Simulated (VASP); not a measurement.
# Al2HCl (Pmmn) in VASP: relaxation of cell and atoms with PBE

Aim: the relaxation of cell and atoms of Al2HCl with PBE.

Everything below comes from runs of VASP 6.6.1. Logs are shortened: lines on timing, memory, paths and dates and some standing lists are left out, and cuts for length are marked.

### Step 1. The cell of the first run

It takes space group Pmmn (No. 59, orthorhombic). Conventional cell: a = 2.918 Å, b = 4.523 Å, c = 5.054 Å, α = 90.00°, β = 90.00°, γ = 90.00°. Al (site symmetry m) has 3 H at 2.03 Å and 3 Cl at 2.03 Å and 2 Al at 2.26 Å within 2.7 Å. H (site symmetry mm2) has 6 Al at 2.03 Å within 2.7 Å. Cl (site symmetry mm2) has 6 Al at 2.03 Å within 2.7 Å.

### Step 2. Relaxation of cell and atoms, PBE

INCAR

```
ALGO     = Normal         # electronic algorithm
EDIFF    = 1E-7           # SCF threshold, eV
EDIFFG   = -0.04          # ionic threshold
ENCUT    = 1230           # plane-wave cutoff, eV
GGA      = PE             # functional
GGA_COMPAT= F            
IBRION   = 2              # ionic algorithm
ISIF     = 3              # what is computed and relaxed
ISMEAR   = 0              # smearing method
LASPH    = T              # aspherical terms in the spheres
LCHARG   = F              # write CHGCAR
LREAL    = F              # projectors in reciprocal space
LWAVE    = F              # write WAVECAR
NELM     = 120            # most SCF steps
NELMIN   = 4            
NSW      = 90             # ionic steps
PREC     = Accurate       # precision mode
SIGMA    = 0.1            # smearing width, eV
```

KPOINTS

```
k-points
0
Gamma
  6 4 4
```

POSCAR

```
Al2HCl
1.0
    2.9182018300      0.0000000000      0.0000000000
    0.0000000000      4.5232128300      0.0000000000
    0.0000000000      0.0000000000      5.0544738300
Al H Cl
4 2 2
Direct
    0.0000000000      0.7500000000      0.7500000000
    0.5000000000      0.7500000000      0.2500000000
    0.0000000000      0.2500000000      0.7500000000
    0.5000000000      0.2500000000      0.2500000000
    0.5000000000      0.5000000000      0.9166666700
    0.0000000000      0.0000000000      0.0833333300
    0.0000000000      0.5000000000      0.4166666700
    0.5000000000      0.0000000000      0.5833333300
```

Potentials or basis: VASP PAW PBE potentials, release 64 (Al, H_h, Cl).

Command:

```bash
$ cat potpaw_PBE.64/Al/POTCAR potpaw_PBE.64/H_h/POTCAR potpaw_PBE.64/Cl/POTCAR > POTCAR
$ mpirun -np 1 vasp_std > vasp.out
```

OUTCAR:

```text
EDIFF = 1E-7
   EDIFFG = -0.04
   ENCUT = 1230
   GGA = PE
   IBRION = 2
   ISIF = 3
   ISMEAR = 0
   LASPH = T
   LREAL = F
   NELM = 120
   NELMIN = 4
   NSW = 90
   PREC = Accurate

 ion  position               nearest neighbor table
   1  0.000  0.750  0.750-   6 2.03   7 2.03   5 2.03   8 2.03   5 2.03   8 2.03   3 2.26   3 2.26
                             2 2.92   2 2.92   2 2.92   2 2.92
   2  0.500  0.750  0.250-   5 2.03   8 2.03   7 2.03   6 2.03   6 2.03   7 2.03   4 2.26   4 2.26
                             1 2.92   1 2.92   1 2.92   1 2.92
   3  0.000  0.250  0.750-   6 2.03   7 2.03   5 2.03   8 2.03   5 2.03   8 2.03   1 2.26   1 2.26
                             4 2.92   4 2.92   4 2.92   4 2.92
   4  0.500  0.250  0.250-   5 2.03   8 2.03   7 2.03   6 2.03   6 2.03   7 2.03   2 2.26   2 2.26
                             3 2.92   3 2.92   3 2.92   3 2.92
   5  0.500  0.500  0.917-   2 2.03   4 2.03   3 2.03   1 2.03   1 2.03   3 2.03
   6  0.000  0.000  0.083-   1 2.03   3 2.03   2 2.03   4 2.03   2 2.03   4 2.03
   7  0.000  0.500  0.417-   1 2.03   3 2.03   2 2.03   4 2.03   2 2.03   4 2.03
   8  0.500  0.000  0.583-   2 2.03   4 2.03   3 2.03   1 2.03   1 2.03   3 2.03

  LATTYP: Found a simple orthorhombic cell.
 ALAT       =     2.9182018300
 B/A-ratio  =     1.5499999978
 C/A-ratio  =     1.7320508054

  Lattice vectors:

 A1 = (   2.9182018300,   0.0000000000,   0.0000000000)
 A2 = (   0.0000000000,   4.5232128300,   0.0000000000)
 A3 = (   0.0000000000,   0.0000000000,   5.0544738300)

Analysis of symmetry for initial positions (statically):
=====================================================================
 Subroutine PRICEL returns:
 Original cell was already a primitive cell.

 Routine SETGRP: Setting up the symmetry group for a
 simple orthorhombic supercell.

 Subroutine GETGRP returns: Found  8 space group operations
 (whereof  4 operations were pure point group operations)
 out of a pool of  8 trial point group operations.

The static configuration has the point symmetry C_2v.
 The point group associated with its full space group is D_2h.

Analysis of symmetry for dynamics (positions and initial velocities):
=====================================================================
 Subroutine PRICEL returns:
 Original cell was already a primitive cell.

 Routine SETGRP: Setting up the symmetry group for a
 simple orthorhombic supercell.

 Subroutine GETGRP returns: Found  8 space group operations
 (whereof  4 operations were pure point group operations)
 out of a pool of  8 trial point group operations.

The dynamic configuration has the point symmetry C_2v.
 The point group associated with its full space group is D_2h.

 Subroutine INISYM returns: Found  8 space group operations
 (whereof  4 operations are pure point group operations),
 and found     1 'primitive' translations

----------------------------------------------------------------------------------------

                                     Primitive cell

  volume of cell :      66.7173

  direct lattice vectors                    reciprocal lattice vectors
[... 93 lines left out ...]
   ISPIN  =      1    spin polarized calculation?
   LNONCOLLINEAR =      F non collinear calculations
   LSORBIT =      F    spin-orbit coupling
   LASPH  =      T    aspherical Exc in radial PAW
   ENCUT  = 1230.0 eV  90.40 Ry    9.51 a.u.   8.34 12.93 14.45*2*pi/ulx,y,z
   NELM   =    120;   NELMIN=  4; NELMDL= -5     # of ELM steps
   EDIFF  = 0.1E-06   stopping-criterion for ELM
   LREAL  =      F    real-space projection
   EDIFFG = -.4E-01   stopping-criterion for IOM
   NSW    =     90    number of steps for IOM
   IBRION =      2    ionic relax: 0-MD 1-quasi-New 2-CG
   NFREE  =      1    steps in history (QN), initial steepest desc. (CG)
   ISIF   =      3    stress and relaxation
   ISYM   =      2    0-nonsym 1-usesym 2-fastsym
   POTIM  = 0.5000    time-step for ionic-motion
   TEBEG  =    0.0;   TEEND  =   0.0 temperature during run
   PSTRESS=    0.0 pullay stress
   NELECT =      28.0000    total number of electrons
   NUPDOWN=      -1.0000    fix difference up-down
   EMIN   =  10.00;   EMAX   =-10.00  energy-range for DOS
   EFERMI =   0.00;   METHOD = LEGACY
   ISMEAR =     0;   SIGMA  =   0.10  broadening in eV -4-tet -1-fermi 0-gaus
   EFERMI_NEDOS =   21; number of points for ismear=-14 and -15
   IALGO  =     38    algorithm
   IMIX   =      4    mixing-type and parameters
     AMIX     =   0.40;   BMIX     =  1.00
     AMIX_MAG =   1.60;   BMIX_MAG =  1.00
  volume/ion in A,a.u.               =       8.34        56.28
  Fermi-wavevector in a.u.,A,eV,Ry     =   1.225692  2.316222 20.440322  1.502321
  Thomas-Fermi vector in A             =   2.360721
   LORBIT       =      0    0 simple, 1 ext, 2 COOP (PROOUT), +10 PAW based schemes
   GGA     = PE    functional components
   LHFCALC =     F    Hartree Fock is set to
   AEXX    =    0.0000 exact exchange contribution
   IVDW    =     0    specifies the selected vdW correction
   LEPSILON=     F    determine dielectric tensor
   LRPA    =     F    only Hartree local field effects (RPA)
 conjugate gradient relaxation of ions
 non-spin polarized calculation
 Gauss-broadening in eV      SIGMA  =   0.10
  energy-cutoff  :     1230.00
  volume of cell :       66.72
 maximum number of plane-waves:      6584
 NGX is ok and might be reduce to    36

--------------------------------------- Ionic step        1  -------------------------------------------

 number of electron      27.9999999 magnetization

 Free energy of the ion-electron system (eV)
  ---------------------------------------------------
  ext. energy  EPLUGINS =         0.00000000
  ---------------------------------------------------
  free energy    TOTEN  =        -3.42141958 eV

  energy without entropy =       -3.40596972  energy(sigma->0) =       -3.41369465

 E-fermi :  14.6304     XC(G=0): -12.2715

 val. band max:       14.6172339917   @ k =   0.1667   0.5000   0.2500
 cond. band min:      14.6598976551   @ k =   0.1667   0.2500   0.2500
 fundamental gap:      0.0426636635
 Fermi energy:        14.6303680752
[... 1185 lines left out ...]
     18       7.6415      0.00000
     19       8.3497      0.00000

 [... further k-points ...]

[... ionic steps 4 to 80 ...]

--------------------------------------- Ionic step       81  -------------------------------------------

 number of electron      27.9999999 magnetization

------------------------ aborting loop because EDIFF is reached ----------------------------------------
[... 79 lines left out ...]
--------------------------------------- Ionic step       83  -------------------------------------------

 number of electron      27.9999999 magnetization

 Free energy of the ion-electron system (eV)
  ---------------------------------------------------
  ext. energy  EPLUGINS =         0.00000000
  ---------------------------------------------------
  free energy    TOTEN  =       -25.96606574 eV

  energy without entropy =      -25.95744293  energy(sigma->0) =      -25.96175433

 E-fermi :   4.0068     XC(G=0):  -8.5952

 val. band max:        3.9603228854   @ k =   0.1667   0.2500   0.2500
 cond. band min:       4.0185448736   @ k =   0.1667   0.2500   0.5000
 fundamental gap:      0.0582219881
 Fermi energy:         4.0068145958
[... 563 lines left out ...]
  FREE ENERGIE OF THE ION-ELECTRON SYSTEM (eV)
  ---------------------------------------------------
  free  energy   TOTEN  =       -25.9660657377 eV

  energy  without entropy=      -25.9574429257  energy(sigma->0) =      -25.96175433

 reached required accuracy - stopping structural energy minimisation
```

OSZICAR:

```text
N       E                     dE             d eps       ncg     rms          rms(c)
DAV:   1     0.221977080015E+03    0.22198E+03   -0.21604E+04  1368   0.266E+03
DAV:   2     0.105561524525E+02   -0.21142E+03   -0.20672E+03  1748   0.301E+02
DAV:   3    -0.427369266665E+01   -0.14830E+02   -0.14429E+02  1819   0.797E+01
[... 663 lines left out ...]
DAV:  12    -0.255513777677E+02    0.26506E-06   -0.60705E-07  1549   0.516E-03    0.106E-03
DAV:  13    -0.255513777628E+02    0.48924E-08   -0.12008E-07   741   0.225E-03
  55 F= -.25551378E+02 E0= -.25544724E+02  d E =-.196156E+00
       N       E                     dE             d eps       ncg     rms          rms(c)
DAV:   1    -0.253909193069E+02    0.16046E+00   -0.19293E+02  1368   0.833E+01    0.886E+00
DAV:   2    -0.257878124358E+02   -0.39689E+00   -0.10375E+01  1541   0.193E+01    0.360E+00
D
```

CONTCAR:

```text
Al2HCl
   1.00000000000000
     3.4465492289359974    0.0000000000000000    0.0000000000000000
     0.0000000000000000    5.3178247094292672    0.0000000000000000
     0.0000000000000000    0.0000000000000000    8.0496842096866246
  Al              H               Cl
     4     2     2
Direct
     0.0000000000000000    0.7597816850633381    0.8657298337034349
     0.5000000000000000    0.7402183149366619    0.1342701662965648
     0.0000000000000000    0.2402183149366623    0.8657298337034349
     0.5000000000000000    0.2597816850633379    0.1342701662965649
     0.5000000000000000    0.5000000000000000    0.9101910190260188
     0.0000000000000000    0.0000000000000000    0.0898089809739811
     0.0000000000000000    0.5000000000000000    0.6247838287793224
     0.5000000000000000    0.0000000000000000    0.3752161712206777

  0.00000000E+00  0.00000000E+00  0.00000000E+00
  0.00000000E+00  0.00000000E+00  0.00000000E+00
  0.00000000E+00  0.00000000E+00  0.00000000E+00
  0.00000000E+00  0.00000000E+00  0.00000000E+00
  0.00000000E+00  0.00000000E+00  0.00000000E+00
  0.00000000E+00  0.00000000E+00  0.00000000E+00
  0.00000000E+00  0.00000000E+00  0.00000000E+00
  0.00000000E+00  0.00000000E+00  0.00000000E+00
```

It took 70 min on 1 thread of Intel Xeon 6975P-C (Granite Rapids), shared host; peak memory 0.47 GiB.

What came out:

| Property | Result |
| --- | --- |
| Free energy | -25.9661 eV |
| Relaxed volume | 18.44 Å³/atom |
| Relaxed cell | a = 3.447 Å, b = 5.318 Å, c = 8.050 Å, α = 90.00°, β = 90.00°, γ = 90.00° |
| Space group after relaxing (to 0.1 Å) | Pmmn (No. 59) |
| Energy gained by relaxing | 2818.1 meV/atom |
| Ionic steps | 83 |
| Pressure after relaxing | 0.0 GPa |
| Largest force after relaxing | 0.033 eV/Å |
| Band gap on the k mesh | zero (bands 14 and 15 overlap by 2.70 eV) |

Forces on the atoms (eV/Å):
```
Al   0.000 -0.021  0.026
Al   0.000  0.021 -0.026
Al   0.000  0.021  0.026
Al   0.000 -0.021 -0.026
H    0.000  0.000 -0.001
H    0.000  0.000  0.001
Cl   0.000  0.000  0.031
Cl   0.000  0.000 -0.031
```

The path:
```csv
step,energy change (eV),largest force (eV/Å),pressure (GPa),volume (Å³)
1,0.0000,8.9557,127.29,66.72
4,-20.3441,0.3576,-1.08,140.14
7,-20.4920,0.1937,0.05,132.44
10,-20.7323,0.5315,-1.40,129.46
13,-20.7602,0.6122,-1.49,128.66
16,-20.6973,0.6357,0.90,122.60
19,-20.9725,0.6787,0.04,123.24
22,-21.1050,0.7181,0.97,120.74
25,-21.3892,0.7424,-0.15,121.74
28,-21.6642,0.2516,-0.46,121.97
31,-21.7029,0.1077,0.03,120.59
34,-21.7107,0.1406,-0.34,121.30
37,-21.7225,0.2052,0.81,119.43
40,-21.7312,0.1838,0.27,120.19
43,-21.8696,0.3525,1.83,119.54
46,-21.9078,0.5230,3.10,119.20
49,-21.9256,0.6403,3.43,119.68
52,-22.0151,0.7580,3.26,122.37
55,-22.1300,1.0714,1.09,146.10
58,-22.3714,0.2432,-0.80,141.19
61,-22.4235,0.2839,0.45,139.13
64,-22.4450,0.1216,0.08,141.06
67,-22.4675,0.2182,-1.37,146.63
70,-22.4746,0.2549,-1.54,147.84
73,-22.4968,0.2407,-1.41,148.74
76,-22.5334,0.2272,0.11,146.38
79,-22.5420,0.0745,0.19,146.35
82,-22.5440,0.0718,-0.10,147.50
83,-22.5446,0.0332,-0.02,147.54
```

Final structure:
```
Al H Cl
1.0
     3.44655    0.00000    0.00000
     0.00000    5.31782    0.00000
     0.00000    0.00000    8.04968
Al H Cl
4 2 2
Direct
  0.00000 0.75978 0.86573
  0.50000 0.74022 0.13427
  0.00000 0.24022 0.86573
  0.50000 0.25978 0.13427
  0.50000 0.50000 0.91019
  0.00000 0.00000 0.08981
  0.00000 0.50000 0.62478
  0.50000 0.00000 0.37522
```

Caveat: the volume moved by over 15 % at a fixed basis, so the end points are rough.

The gap in the log of VASP goes by the Fermi energy; the results here count the filled bands.